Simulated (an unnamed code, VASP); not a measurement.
# Ga2TeAs2: VASP beside the unnamed code

```
Ga Te As
1.0
     4.68586    0.00000    0.00000
     0.00000    4.68586    0.00000
     0.00000    0.00000    5.27381
Ga Te As
2 1 2
Direct
  0.50000 0.50000 0.76396
  0.50000 0.50000 0.23604
  0.00000 0.00000 0.00000
  0.50000 0.00000 0.50000
  0.00000 0.50000 0.50000
```

Change from the starting cell: species swapped into the BaP2Pd2 type (P4/mmm, No. 123).

Alike in both runs: functional PBE; k mesh 4 × 4 × 4; occupations gaussian, width 0.1 eV; no spin polarisation.

The unnamed code relaxed the structure, and its values are those at the end. VASP's run is a single point on that final structure, the one shown.

|  | VASP | unnamed code |
| --- | --- | --- |
| version | VASP 6.6.1 | unnamed code |
| potentials or method | VASP PAW PBE potentials, release 64 (Ga_d, Te, As), cutoff 500 eV | scalar-relativistic, plane waves, PAW |
| valence electrons in the cell | 42 | 72 |

|  | VASP | unnamed code | unnamed code less VASP |
| --- | --- | --- | --- |
| gap on the k mesh at the Fermi level (eV) | none | none | - |
| pressure (GPa) | 0.2 | 0.1 | -0.07 |
| rms of the force components (eV/Å) | 0.010 | 0.008 | -0.0020 |

A gap of «none» marks a metal or a gap that the smearing closes. VASP's potentials hold 42 valence electrons a cell and the unnamed code's 72, so a difference there can come from the potentials and not from the codes.

Spin-orbit coupling is off throughout.

Time and hardware:

- unnamed code: 58 s of wall time on 1 thread of an Intel Xeon Platinum 8375C (Ice Lake), started by `dft run input.yaml --threads 1 --pin off --max-ram 2560MiB --backend cpu --events-out ev --progress --plain --runs-dir out`.

Each run was timed once on a shared host, so it is rough. The unnamed code's time covers its whole relaxation, of 7 steps. The unnamed code was a development build.
